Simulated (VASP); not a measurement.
# HfTeS (P3m1) in VASP: a series of runs

The runs below take HfTeS through single point, with LDA.

All numbers are computed with VASP 6.6.1; they aren't measurements. Logs are shortened: lines on timing, memory, paths and dates and some standing lists are left out, and cuts for length are marked.

## (1) The cell of the first run

The structure is trigonal, space group P3m1 (No. 156). The conventional cell has a = 3.173 Å, b = 3.173 Å, c = 5.619 Å, α = 90.00°, β = 90.00°, γ = 120.00°. Within 3.2 Å of Hf (site symmetry 3m) lie 3 S at 2.39 Å and 3 Te at 2.71 Å and 6 Hf at 3.17 Å. Te (site symmetry 3m) has 3 Hf at 2.71 Å and 3 S at 2.78 Å and 6 Te at 3.17 Å within 3.6 Å. S (site symmetry 3m) has 3 Hf at 2.39 Å and 3 Te at 2.78 Å and 6 S at 3.17 Å within 3.2 Å.

## (2) Single point, LDA

File INCAR:

```
PREC = Accurate
ENCUT = 500
EDIFF = 1E-6
ISMEAR = -1
SIGMA = 0.05
LREAL = False
LASPH = True
NELM = 120
ALGO = Normal
ISIF = 2
LWAVE = False
LCHARG = False
NBANDS = 18
GGA_COMPAT = False
```

File KPOINTS:

```
Automatic mesh
0
Gamma
  6 6 4
```

File POSCAR:

```
HfTeS
1.0
    3.1733369681      0.0000000024      0.0000000000
   -1.5866684861      2.7481904279      0.0000000000
    0.0000000000      0.0000000000      5.6191996226
Hf Te S
1 1 1
Direct
    0.3333333333      0.6666666667      0.0272767618
    0.0000000000      0.0000000000      0.6727878207
    0.6666666667      0.3333333333      0.2999364175
```

Potentials or basis: VASP PAW LDA potentials, release 64 (Hf_pv, Te, S).

Started as:

```
$ cat potpaw_LDA.64/Hf_pv/POTCAR potpaw_LDA.64/Te/POTCAR potpaw_LDA.64/S/POTCAR > POTCAR
$ mpirun -np 1 vasp_std > vasp.out
```

OUTCAR:

```text
PREC = Accurate
   ENCUT = 500
   EDIFF = 1E-6
   ISMEAR = -1
   LREAL = False
   LASPH = True
   NELM = 120
   ISIF = 2

 ion  position               nearest neighbor table
   1  0.333  0.667  0.027-   3 2.39   3 2.39   3 2.39   2 2.71   2 2.71   2 2.71
   2  0.000  0.000  0.673-   1 2.71   1 2.71   1 2.71   3 2.78   3 2.78   3 2.78
   3  0.667  0.333  0.300-   1 2.39   1 2.39   1 2.39   2 2.78   2 2.78   2 2.78

  LATTYP: Found a hexagonal cell.
 ALAT       =     3.1733369681
 C/A-ratio  =     1.7707541554

  Lattice vectors:

 A1 = (   3.1733369681,   0.0000000024,   0.0000000000)
 A2 = (  -1.5866684861,   2.7481904279,   0.0000000000)
 A3 = (   0.0000000000,   0.0000000000,   5.6191996226)

Analysis of symmetry for initial positions (statically):
=====================================================================
 Subroutine PRICEL returns:
 Original cell was already a primitive cell.

 Routine SETGRP: Setting up the symmetry group for a
 hexagonal supercell.

 Subroutine GETGRP returns: Found  6 space group operations
 (whereof  6 operations were pure point group operations)
 out of a pool of 24 trial point group operations.

The static configuration has the point symmetry C_3v.

Analysis of symmetry for dynamics (positions and initial velocities):
=====================================================================
 Subroutine PRICEL returns:
 Original cell was already a primitive cell.

 Routine SETGRP: Setting up the symmetry group for a
 hexagonal supercell.

 Subroutine GETGRP returns: Found  6 space group operations
 (whereof  6 operations were pure point group operations)
 out of a pool of 24 trial point group operations.

The dynamic configuration has the point symmetry C_3v.

 Subroutine INISYM returns: Found  6 space group operations
 (whereof  6 operations are pure point group operations),
 and found     1 'primitive' translations

----------------------------------------------------------------------------------------

                                     Primitive cell

  volume of cell :      49.0047

  direct lattice vectors                    reciprocal lattice vectors
     3.173336968  0.000000002  0.000000000     0.315125689  0.181937902  0.000000000
    -1.586668486  2.748190428  0.000000000    -0.000000000  0.363875803  0.000000000
     0.000000000  0.000000000  5.619199623     0.000000000  0.000000000  0.177961288

  length of vectors
     3.173336968  3.173336968  5.619199623     0.363875803  0.363875803  0.177961288

  position of ions in fractional coordinates (direct lattice)
     0.333333333  0.666666667  0.027276762
     0.000000000  0.000000000  0.672787821
     0.666666667  0.333333333  0.299936417

  ion indices of the primitive-cell ions
   primitive index   ion index
                 1           1
                 2           2
                 3           3

----------------------------------------------------------------------------------------

 KPOINTS: Automatic mesh

Automatic generation of k-mesh.
 Grid dimensions read from file:
 generate k-points for:    6    6    4

 Generating k-lattice:

  Cartesian coordinates                     Fractional coordinates (reciprocal lattice)
     0.052520948  0.030322984  0.000000000     0.166666667 -0.000000000  0.000000000
    -0.000000000  0.060645967  0.000000000     0.000000000  0.166666667  0.000000000
     0.000000000  0.000000000  0.044490322     0.000000000  0.000000000  0.250000000

  Length of vectors
     0.060645967  0.060645967  0.044490322

  Shift w.r.t. Gamma in fractional coordinates (k-lattice)
     0.000000000  0.000000000  0.000000000

 Subroutine IBZKPT returns following result:
 ===========================================

 Found     24 irreducible k-points:

 Following reciprocal coordinates:
            Coordinates               Weight
  0.000000  0.000000  0.000000      1.000000
  0.166667  0.000000  0.000000      6.000000
  0.333333  0.000000  0.000000      6.000000
  0.500000  0.000000  0.000000      3.000000
  0.166667  0.166667  0.000000      6.000000
  0.333333  0.166667  0.000000     12.000000
[... 16 lines left out ...]
  0.333333  0.166667  0.500000     12.000000
  0.333333  0.333333  0.500000      2.000000
   k-points           NKPTS =     24   k-points in BZ     NKDIM =     24   number of bands    NBANDS=     18
   number of dos      NEDOS =    301   number of ions     NIONS =      3
   total plane-waves  NPLWV =  24192
   dimension x,y,z NGX =    24 NGY =   24 NGZ =   42
   dimension x,y,z NGXF=    48 NGYF=   48 NGZF=   84
   ions per type =               1   1   1
   NGX,Y,Z   is equivalent  to a cutoff of  12.57, 12.57, 12.43 a.u.
   NGXF,Y,Z  is equivalent  to a cutoff of  25.15, 25.15, 24.85 a.u.
 SYSTEM =  unknown system
   PREC   = accura    normal or accurate (medium, high low for compatibility)
   ISTART =      0    job   : 0-new  1-cont  2-samecut
   ICHARG =      2    charge: 1-file 2-atom 10-const
   ISPIN  =      1    spin polarized calculation?
   LNONCOLLINEAR =      F non collinear calculations
   LSORBIT =      F    spin-orbit coupling
   LASPH  =      T    aspherical Exc in radial PAW
   ENCUT  =  500.0 eV  36.75 Ry    6.06 a.u.   5.79  5.79 10.25*2*pi/ulx,y,z
   NELM   =    120;   NELMIN=  2; NELMDL= -5     # of ELM steps
   EDIFF  = 0.1E-05   stopping-criterion for ELM
   LREAL  =      F    real-space projection
   EDIFFG = 0.1E-04   stopping-criterion for IOM
   NSW    =      0    number of steps for IOM
   IBRION =     -1    ionic relax: 0-MD 1-quasi-New 2-CG
   NFREE  =      0    steps in history (QN), initial steepest desc. (CG)
   ISIF   =      2    stress and relaxation
   ISYM   =      2    0-nonsym 1-usesym 2-fastsym
   POTIM  = 0.5000    time-step for ionic-motion
   TEBEG  =    0.0;   TEEND  =   0.0 temperature during run
   PSTRESS=    0.0 pullay stress
   NELECT =      22.0000    total number of electrons
   NUPDOWN=      -1.0000    fix difference up-down
   EMIN   =  10.00;   EMAX   =-10.00  energy-range for DOS
   EFERMI =   0.00;   METHOD = LEGACY
   ISMEAR =    -1;   SIGMA  =   0.05  broadening in eV -4-tet -1-fermi 0-gaus
   EFERMI_NEDOS =   21; number of points for ismear=-14 and -15
   IALGO  =     38    algorithm
   IMIX   =      4    mixing-type and parameters
     AMIX     =   0.40;   BMIX     =  1.00
     AMIX_MAG =   1.60;   BMIX_MAG =  1.00
  volume/ion in A,a.u.               =      16.33       110.23
  Fermi-wavevector in a.u.,A,eV,Ry     =   1.253535  2.368838 21.379525  1.571351
  Thomas-Fermi vector in A             =   2.387383
   LORBIT       =      0    0 simple, 1 ext, 2 COOP (PROOUT), +10 PAW based schemes
   GGA     = CA    functional components
   LHFCALC =     F    Hartree Fock is set to
   AEXX    =    0.0000 exact exchange contribution
   IVDW    =     0    specifies the selected vdW correction
   LEPSILON=     F    determine dielectric tensor
   LRPA    =     F    only Hartree local field effects (RPA)
 non-spin polarized calculation
  energy-cutoff  :      500.00
  volume of cell :       49.00
 maximum number of plane-waves:      1275
 NGX is ok and might be reduce to    24
   NGX = 11   NGY = 11   NGZ = 21

 number of electron      22.0000002 magnetization

 Free energy of the ion-electron system (eV)
  ---------------------------------------------------
  ext. energy  EPLUGINS =         0.00000000
  ---------------------------------------------------
  free energy    TOTEN  =       -20.73674235 eV

  energy without entropy =      -20.72196160  energy(sigma->0) =      -20.72935198

 E-fermi :  10.7030     XC(G=0): -12.2601

 val. band max:       10.6243976493   @ k =   0.3333   0.0000   0.5000
 cond. band min:      10.7105489268   @ k =   0.0000   0.3333   0.2500
 fundamental gap:      0.0861512775
 Fermi energy:        10.7030232687

 k-point     1 :       0.0000    0.0000    0.0000
  band No.  band energies     occupation
      1     -19.7054      2.00000
      2     -19.1842      2.00000
      3     -19.1842      2.00000
      4      -5.9717      2.00000
      5      -1.9261      2.00000
      6       2.1556      2.00000
[... 10 lines left out ...]
     17      15.3277      0.00000
     18      19.2301      0.00000

 k-point     2 :       0.1667    0.0000    0.0000
  band No.  band energies     occupation
      1     -19.6594      2.00000
      2     -19.3873      2.00000
      3     -19.2279      2.00000
      4      -5.4388      2.00000
      5      -1.7936      2.00000
      6       2.8526      2.00000
[... 10 lines left out ...]
     17      17.0263      0.00000
     18      18.5621      0.00000

 k-point     3 :       0.3333    0.0000    0.0000
  band No.  band energies     occupation
      1     -19.7741      2.00000
      2     -19.5621      2.00000
      3     -19.3142      2.00000
      4      -4.0654      2.00000
      5      -1.4693      2.00000
      6       4.0684      2.00000
[... 10 lines left out ...]
     17      17.3688      0.00000
     18      18.4696      0.00000

 k-point     4 :       0.5000    0.0000    0.0000
  band No.  band energies     occupation
      1     -19.9550      2.00000
      2     -19.5151      2.00000
      3     -19.3567      2.00000
      4      -3.0280      2.00000
      5      -1.1925      2.00000
      6       2.2672      2.00000
[... 375 lines left out ...]
      4      -4.1714      2.00000
      5      -2.0801      2.00000
      6       4.1672      2.00000
[... 10 lines left out ...]
     17      17.5618      0.00000
     18      18.7971      0.00000

 k-point    23 :       0.3333    0.1667    0.5000
  band No.  band energies     occupation
      1     -19.8581      2.00000
      2     -19.5184      2.00000
      3     -19.4612      2.00000
      4      -3.2292      2.00000
      5      -0.8532      2.00000
      6       3.4087      2.00000
[... 10 lines left out ...]
     17      17.5216      0.00000
     18      19.2009      0.00000

 k-point    24 :       0.3333    0.3333    0.5000
  band No.  band energies     occupation
      1     -19.7390      2.00000
      2     -19.7016      2.00000
      3     -19.4940      2.00000
      4      -2.7482      2.00000
      5      -0.6424      2.00000
      6       4.0509      2.00000
[... 10 lines left out ...]
     17      19.5743      0.00000
     18      20.0004      0.00000

------------------------ aborting loop because EDIFF is reached ----------------------------------------

  FORCE on cell =-STRESS in cart. coord.  units (eV):
  Direction    XX          YY          ZZ          XY          YZ          ZX
  --------------------------------------------------------------------------------------
  -------------------------------------------------------------------------------------
  Total       12.4224366     12.4224366     12.5721656      0.0000000      0.0000000      0.0000000
  in kB      406.1438656    406.1438655    411.0391602      0.0000000      0.0000000      0.0000000
  external PRESSURE =     407.7756304 kB  Pullay stress =       0.0000000 kB

 VOLUME and BASIS-vectors are now :
 -----------------------------------------------------------------------------
  energy-cutoff  :      500.00
  volume of cell :       49.00
      direct lattice vectors                 reciprocal lattice vectors
     3.173336968  0.000000002  0.000000000     0.315125689  0.181937902  0.000000000
    -1.586668486  2.748190428  0.000000000    -0.000000000  0.363875803  0.000000000
     0.000000000  0.000000000  5.619199623     0.000000000  0.000000000  0.177961288

 POSITION                                       TOTAL-FORCE (eV/Angst)
 -----------------------------------------------------------------------------------
     -0.00000      1.83213      0.15327         0.000000     -0.000000      0.046561
      0.00000      0.00000      3.78053         0.000000      0.000000     -0.089551
      1.58667      0.91606      1.68540        -0.000000      0.000000      0.042990
 -----------------------------------------------------------------------------------
    total drift:                               -0.000000      0.000000      0.000278

  FREE ENERGIE OF THE ION-ELECTRON SYSTEM (eV)
  ---------------------------------------------------
  free  energy   TOTEN  =       -20.7367423520 eV

  energy  without entropy=      -20.7219615989  energy(sigma->0) =      -20.72935198
```

It took 23 s on 1 thread of AMD EPYC 7R13, shared host; peak memory 0.13 GiB.

What came out:

- Free energy: -20.7367 eV
- Pressure: 40.8 GPa
- Largest force: 0.090 eV/Å
- Band gap on the k mesh: zero (band 11 reaches 12.16 eV, above the bottom of band 12 at 10.02 eV)

Forces in eV/Å, atoms in the order of the input:
```
Hf   0.000  0.000  0.047
Te   0.000  0.000 -0.090
S    0.000  0.000  0.043
```

Stress tensor (GPa, compression positive):
```
40.61  0.00  0.00
 0.00 40.61  0.00
 0.00  0.00 41.10
```

Caveat: the k points lie up to 0.38 Å⁻¹ apart; spin-orbit coupling is left out, which moves the levels of the heavy elements.

(Continued in part 2 of 3.)
